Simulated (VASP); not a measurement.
Input of a VASP 6.6.1 run:

The input INCAR:

```
PREC     = Accurate       # precision mode
ENCUT    = 520            # plane-wave cutoff, eV
EDIFF    = 1E-7           # SCF threshold, eV
ISMEAR   = 0              # smearing method
SIGMA    = 0.2            # smearing width, eV
LREAL    = False          # projectors in reciprocal space
LASPH    = True           # aspherical terms in the spheres
NELM     = 100            # most SCF steps
ALGO     = Normal         # electronic algorithm
ISIF     = 2              # what is computed and relaxed
LWAVE    = False          # write WAVECAR
LCHARG   = True           # write CHGCAR
GGA      = PE             # functional
LELF     = True           # ELF
LVHAR    = True         
NBANDS   = 32             # bands
```

The input KPOINTS:

```
Automatic mesh
0
Gamma
  4 4 4
```

POSCAR

```
Al3Bi2O
1.0
    2.8140467214      1.6246906321      4.7965616516
   -2.8140467214      1.6246906321      4.7965616516
    0.0000000000     -3.2493812642      4.7965616516
Al Bi O
3 2 1
Direct
    0.8076536578      0.3383535220      0.8076536578
    0.8076536578      0.8076536578      0.3383535220
    0.3383535220      0.8076536578      0.8076536578
    0.4308632236      0.4308632236      0.4308632236
    0.1757092267      0.1757092267      0.1757092267
    0.9382360421      0.9382360421      0.9382360421
```

Potentials or basis: VASP PAW PBE potentials, release 64 (Al, Bi_d, O).

Command:

```bash
$ cat potpaw_PBE.64/Al/POTCAR potpaw_PBE.64/Bi_d/POTCAR potpaw_PBE.64/O/POTCAR > POTCAR
$ mpirun -np 1 vasp_std > vasp.out
```

Task: Estimate the largest force.

Result: 0.014 eV/Å.

Task: Predict the pressure.

Result: 0.3 GPa.

Task: Predict the band gap on the k mesh.

Result: Zero (an odd number of electrons rules out a gap without spin polarisation).

Forces in eV/Å, atoms in the order of the input:
```
Al  -0.010  0.006 -0.004
Al   0.000 -0.011 -0.004
Al   0.010  0.006 -0.004
Bi   0.000  0.000  0.014
Bi   0.000  0.000 -0.003
O    0.000  0.000  0.001
```

Caveat: spin-orbit coupling is left out, which moves the levels of the heavy elements.

Run time: the PBE single point behind this (6 atoms in its input) took 66 s of wall time on one MPI rank of Intel Xeon 6975P-C (Granite Rapids). The host was shared, so the time is rough.
